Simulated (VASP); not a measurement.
# Cs (Fm-3m) in VASP: further runs, part 2 of 2

VASP 6.6.1.

## Step 3: Single point, LDA

This run uses another cell than the first one, of 52.87 Å³/atom.

INCAR reads:

```
PREC     = Accurate       # precision mode
ENCUT    = 500            # plane-wave cutoff, eV
EDIFF    = 1E-6           # SCF threshold, eV
ISMEAR   = 0              # smearing method
SIGMA    = 0.1            # smearing width, eV
LREAL    = F              # projectors in reciprocal space
LASPH    = T              # aspherical terms in the spheres
NELM     = 120            # most SCF steps
ALGO     = Normal         # electronic algorithm
ISIF     = 2              # what is computed and relaxed
LWAVE    = F              # write WAVECAR
LCHARG   = T              # write CHGCAR
GGA      = CA             # functional
LELF     = T              # ELF
LVHAR    = T            
NBANDS   = 10             # bands
GGA_COMPAT= F
```

KPOINTS reads:

```
Automatic mesh
0
Gamma
  12 12 12
```

POSCAR reads:

```
Cs
1.0
    0.0000000000      2.9789667925      2.9789667925
    2.9789667925      0.0000000000      2.9789667925
    2.9789667925      2.9789667925      0.0000000000
Cs
1
Direct
    0.0000000000      0.0000000000      0.0000000000
```

Potentials or basis: VASP PAW LDA potentials, release 64 (Cs_sv).

On the command line:

```sh
$ cat potpaw_LDA.64/Cs_sv/POTCAR > POTCAR
$ mpirun -np 1 vasp_std > vasp.out
```

OUTCAR:

```text
PREC = Accurate
   ENCUT = 500
   EDIFF = 1E-6
   ISMEAR = 0
   LREAL = F
   LASPH = T
   NELM = 120
   ISIF = 2
   GGA = CA

 ion  position               nearest neighbor table
   1  0.000  0.000  0.000-

  LATTYP: Found a face centered cubic cell.
 ALAT       =     5.9579335850

  Lattice vectors:

 A1 = (   0.0000000000,   2.9789667925,   2.9789667925)
 A2 = (   2.9789667925,   0.0000000000,   2.9789667925)
 A3 = (   2.9789667925,   2.9789667925,   0.0000000000)

Analysis of symmetry for initial positions (statically):
=====================================================================
 Subroutine PRICEL returns:
 Original cell was already a primitive cell.

 Routine SETGRP: Setting up the symmetry group for a
 face centered cubic supercell.

 Subroutine GETGRP returns: Found 48 space group operations
 (whereof 48 operations were pure point group operations)
 out of a pool of 48 trial point group operations.

The static configuration has the point symmetry O_h .

Analysis of symmetry for dynamics (positions and initial velocities):
=====================================================================
 Subroutine PRICEL returns:
 Original cell was already a primitive cell.

 Routine SETGRP: Setting up the symmetry group for a
 face centered cubic supercell.

 Subroutine GETGRP returns: Found 48 space group operations
 (whereof 48 operations were pure point group operations)
 out of a pool of 48 trial point group operations.

The dynamic configuration has the point symmetry O_h .

 Subroutine INISYM returns: Found 48 space group operations
 (whereof 48 operations are pure point group operations),
 and found     1 'primitive' translations

----------------------------------------------------------------------------------------

                                     Primitive cell

[... 110 lines left out ...]
  Fermi-wavevector in a.u.,A,eV,Ry     =   0.907291  1.714532 11.200006  0.823177
  Thomas-Fermi vector in A             =   2.031081
   LORBIT       =      0    0 simple, 1 ext, 2 COOP (PROOUT), +10 PAW based schemes
   GGA     = CA    functional components
   LHFCALC =     F    Hartree Fock is set to
   AEXX    =    0.0000 exact exchange contribution
   IVDW    =     0    specifies the selected vdW correction
   LEPSILON=     F    determine dielectric tensor
   LRPA    =     F    only Hartree local field effects (RPA)
 non-spin polarized calculation
 Gauss-broadening in eV      SIGMA  =   0.10
  energy-cutoff  :      500.00
  volume of cell :       52.87
 maximum number of plane-waves:      1363
   NGX = 15   NGY = 15   NGZ = 15

 number of electron       8.9999999 magnetization

 Free energy of the ion-electron system (eV)
  ---------------------------------------------------
  ext. energy  EPLUGINS =         0.00000000
  ---------------------------------------------------
  free energy    TOTEN  =        -0.70540106 eV

  energy without entropy =       -0.69499043  energy(sigma->0) =       -0.70019575

 E-fermi :   3.1061     XC(G=0):  -7.9579

 val. band max:        3.0862579575   @ k =   0.4167   0.1667   0.0000
 cond. band min:       3.1128728082   @ k =   0.5000   0.3333   0.0833
 fundamental gap:      0.0266148507
 Fermi energy:         3.1060877882

 k-point     1 :       0.0000    0.0000    0.0000
  band No.  band energies     occupation
      1     -20.6704      2.00000
      2      -6.8258      2.00000
      3      -6.8258      2.00000
      4      -6.8258      2.00000
      5       0.9433      2.00000
      6       5.8758      0.00000
      7       5.8758      0.00000
      8       5.8758      0.00000
      9       8.1420      0.00000
     10       8.1420      0.00000
[... 287 lines left out ...]
 k-point    24 :      -0.4167    0.1667    0.0000
  band No.  band energies     occupation
      1     -20.4809      2.00000
      2      -8.0888      2.00000
      3      -7.2705      2.00000
      4      -7.0461      2.00000
      5       3.2763      0.01606
      6       4.5270      0.00000
      7       5.7286      0.00000
      8       6.1177      0.00000
      9       9.2500      0.00000
     10       9.8413      0.00000

 [... further k-points ...]

------------------------ aborting loop because EDIFF is reached ----------------------------------------

  FORCE on cell =-STRESS in cart. coord.  units (eV):
  Direction    XX          YY          ZZ          XY          YZ          ZX
  --------------------------------------------------------------------------------------
  -------------------------------------------------------------------------------------
  Total        0.9808188      0.9808188      0.9808188     -0.0000000      0.0000000     -0.0000000
  in kB       29.7216149     29.7216149     29.7216149     -0.0000000      0.0000000     -0.0000000
  external PRESSURE =      29.7216149 kB  Pullay stress =       0.0000000 kB

 VOLUME and BASIS-vectors are now :
 -----------------------------------------------------------------------------
  energy-cutoff  :      500.00
  volume of cell :       52.87
      direct lattice vectors                 reciprocal lattice vectors
     0.000000000  2.978966793  2.978966793    -0.167843429  0.167843429  0.167843429
     2.978966793  0.000000000  2.978966793     0.167843429 -0.167843429  0.167843429
     2.978966793  2.978966793  0.000000000     0.167843429  0.167843429 -0.167843429

 POSITION                                       TOTAL-FORCE (eV/Angst)
 -----------------------------------------------------------------------------------
      0.00000      0.00000      0.00000         0.000000      0.000000      0.000000
 -----------------------------------------------------------------------------------
    total drift:                               -0.000000      0.000000      0.000000

  FREE ENERGIE OF THE ION-ELECTRON SYSTEM (eV)
  ---------------------------------------------------
  free  energy   TOTEN  =        -0.7054010646 eV

  energy  without entropy=       -0.6949904340  energy(sigma->0) =       -0.70019575
```

OSZICAR:

```text
N       E                     dE             d eps       ncg     rms          rms(c)
DAV:   1     0.425224679293E+02    0.42522E+02   -0.36545E+03  1440   0.694E+02
DAV:   2     0.198916213193E+01   -0.40533E+02   -0.39356E+02  1808   0.117E+02
DAV:   3    -0.710776153037E+00   -0.26999E+01   -0.26947E+01  1720   0.331E+01
DAV:   4    -0.729502208419E+00   -0.18726E-01   -0.18722E-01  1752   0.321E+00
DAV:   5    -0.729566510091E+00   -0.64302E-04   -0.64301E-04  1694   0.183E-01    0.538E-01
DAV:   6    -0.711289364900E+00    0.18277E-01   -0.24044E-02  1612   0.730E-01    0.260E-01
DAV:   7    -0.705560299988E+00    0.57291E-02   -0.19659E-02  1588   0.657E-01    0.850E-02
DAV:   8    -0.705401959893E+00    0.15834E-03   -0.17429E-04  1670   0.987E-02    0.668E-03
DAV:   9    -0.705401064573E+00    0.89532E-06   -0.14719E-06  1722   0.792E-03
   1 F= -.70540106E+00 E0= -.70019575E+00  d E =-.104106E-01
```

Run time: 13 s. Hardware: 1 thread of Intel Xeon 8481C, shared host; peak memory 0.16 GiB.

Results:

```yaml
Free_energy: -0.7054 eV
Pressure: 3.0 GPa
Band_gap_on_the_k_mesh: zero (an odd number of electrons rules out a gap without spin polarisation)
```

Levels at points of the mesh, in eV from the Fermi level:
```csv
k point,band 2,band 3,band 4,band 5,band 6,band 7,band 8,band 9
"(0.00, 0.00, 0.00)",-9.93,-9.93,-9.93,-2.16,2.77,2.77,2.77,5.04
"(0.50, 0.00, 0.00)",-11.32,-10.10,-10.10,-0.45,2.49,2.49,2.71,6.26
"(0.50, 0.50, 0.00)",-11.21,-10.41,-10.41,-0.70,0.15,4.13,6.91,7.28
```

Caveat: spin-orbit coupling is left out, which moves the levels of the heavy elements.

## Step 4: Single point, LDA

This run uses another cell than the first one, of 60.68 Å³/atom.

INCAR reads:

```
SYSTEM = Cs
PREC = Accurate
ENCUT = 500
EDIFF = 1E-6
ISMEAR = 0
SIGMA = 0.1
LREAL = .False.
LASPH = .True.
NELM = 120
ALGO = Normal
ISIF = 2
LWAVE = .False.
LCHARG = .True.
GGA = CA
LELF = .True.
LVHAR = .True.
NBANDS = 10
GGA_COMPAT = .False.
```

KPOINTS reads:

```
Automatic mesh
0
Gamma
  12 12 12
  0 0 0
```

POSCAR reads:

```
Cs
1.0
    0.0000000000      3.1189281069      3.1189281069
    3.1189281069      0.0000000000      3.1189281069
    3.1189281069      3.1189281069      0.0000000000
Cs
1
Direct
    0.0000000000      0.0000000000      0.0000000000
```

On the command line:

```sh
$ cat potpaw_LDA.64/Cs_sv/POTCAR > POTCAR
$ mpirun -np 1 vasp_std > vasp.out
```

It took 15 s on 1 thread of Intel Xeon 8481C, shared host; peak memory 0.17 GiB.

The run converged. Its results:

| Property | Result |
| --- | --- |
| Free energy | -0.8269 eV |
| Pressure | 2.0 GPa |
| Band gap on the k mesh | zero (an odd number of electrons rules out a gap without spin polarisation) |

Levels at points of the mesh, in eV from the Fermi level:
```
           k point  band 3  band 4  band 5  band 6  band 7  band 8
(0.00, 0.00, 0.00)  -10.04  -10.04   -2.16    2.74    2.74    2.74
(0.50, 0.00, 0.00)  -10.16  -10.16   -0.35    2.18    2.49    2.49
(0.50, 0.50, 0.00)  -10.38  -10.38   -0.44    0.40    3.40    6.33
```

Caveat: spin-orbit coupling is left out, which moves the levels of the heavy elements.

## Step 5: Summary

```tsv
cell	gap on the mesh (eV)	pressure (GPa)
a = 4.036 Å, angles 60.0°, 1 atom	none	4.0
a = 4.213 Å, angles 60.0°, 1 atom	none	3.0
a = 4.411 Å, angles 60.0°, 1 atom	none	2.0
```

Alike in all rows: task single point; level LDA; potentials or basis VASP PAW LDA potentials, release 64 (Cs_sv); no spin polarisation; k mesh 12 × 12 × 12; cutoff (eV) 500; smearing gaussian 0.1 eV.

Caveats: spin-orbit coupling is left out, which moves the levels of the heavy elements; the cell stands under pressure (at least some runs).

Total energies depend on the potentials used, so only differences within one code and one set of settings carry meaning.

The gap in the log of VASP goes by the Fermi energy; the results here count the filled bands.